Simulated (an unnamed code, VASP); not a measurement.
# One calculation of BaTiO3, two programs

INCAR

```
SYSTEM = BaTiO3
PREC = Accurate
ENCUT = 1340
EDIFF = 1E-6
ISMEAR = -1
SIGMA = 0.02
LREAL = .FALSE.
LASPH = .TRUE.
NELM = 120
ALGO = Normal
ISIF = 2
LWAVE = .FALSE.
LCHARG = .TRUE.
GGA = PE
LELF = .TRUE.
LVHAR = .TRUE.
NBANDS = 28
GGA_COMPAT = .FALSE.
```

Contents of KPOINTS:

```
Automatic mesh
0
G
  6 6 6
  0 0 0
```

File POSCAR:

```
BaTiO3
1.0
    3.9940965264      0.0000000000      0.0000000000
    0.0000000000      3.9940965264      0.0000000000
    0.0000000000      0.0000000000      3.9940965264
Ba Ti O
1 1 3
Direct
    0.0000000000      0.0000000000      0.0000000000
    0.5000000000      0.5000000000      0.5000000000
    0.5000000000      0.5000000000      0.0000000000
    0.5000000000      0.0000000000      0.5000000000
    0.0000000000      0.5000000000      0.5000000000
```

Input for the unnamed code:

```yaml
crystal:
  lattice:
    - [3.9940965264, 0.0, 0.0]
    - [0.0, 3.9940965264, 0.0]
    - [0.0, 0.0, 3.9940965264]
  atoms:
    - { symbol: Ba, position: [0.0, 0.0, 0.0] }
    - { symbol: Ti, position: [0.5, 0.5, 0.5] }
    - { symbol: O, position: [0.5, 0.5, 0.0] }
    - { symbol: O, position: [0.5, 0.0, 0.5] }
    - { symbol: O, position: [0.0, 0.5, 0.5] }
kpoints:
  mp_grid: { grid: [6, 6, 6] }
  band_path:
    path:
      - [[0.0, 0.0, 0.0], [1.496188025303e-51, 0.5, -2.325111898042e-69], [0.5, 0.5, 4.821941411964e-35], [0.0, 0.0, 0.0], [0.5, 0.5, 0.5], [1.496188025303e-51, 0.5, -2.325111898042e-69]]
      - [[0.5, 0.5, 0.5], [0.5, 0.5, 4.821941411964e-35]]
    npoints: 10
hamiltonian:
  xc: pbe
scf:
  occupations: { method: fermi_dirac, width: 0.02 }
  n_extra_bands: 5
output:
  forces: true
  stress: true
  eigenvalues: true
```

Alike in both runs: task single point; functional PBE; k mesh 6 × 6 × 6; occupations fermi-dirac, width 0.02 eV; no spin polarisation.

|  | VASP | unnamed code |
| --- | --- | --- |
| version | VASP 6.6.1 | unnamed code |
| potentials or method | VASP PAW PBE potentials, release 64 (Ba_sv, Ti_sv, O_h) | plane waves, PAW |
| plane-wave cutoff (eV) | 1340 | 420 |
| valence electrons in the cell | 40 | 40 |

|  | VASP | unnamed code | unnamed code less VASP |
| --- | --- | --- | --- |
| gap on the k mesh at the Fermi level (eV) | 1.76 | 1.82 | +0.062 |
| pressure (GPa) | 4.6 | 3.2 | -1.44 |

Neither program's run includes spin-orbit coupling.

Time and hardware:

|  | unnamed code | VASP |
| --- | --- | --- |
| wall time | 2.2 s | not given |
| run on | 2 threads | 1 core |
| processor | AMD EPYC 7R13 (Zen 3) | AMD EPYC 7R43 (Zen 3) |
| launch command | `dft run input.yaml --threads 2 --pin off --max-ram 29491MiB --backend cpu --events-out ev --progress --plain --runs-dir out` | `mpirun -np 1 vasp_std > vasp.out` |

Each run was timed once on a shared host, so it is rough. A time includes anything else that the run computed. The unnamed code was a development build.
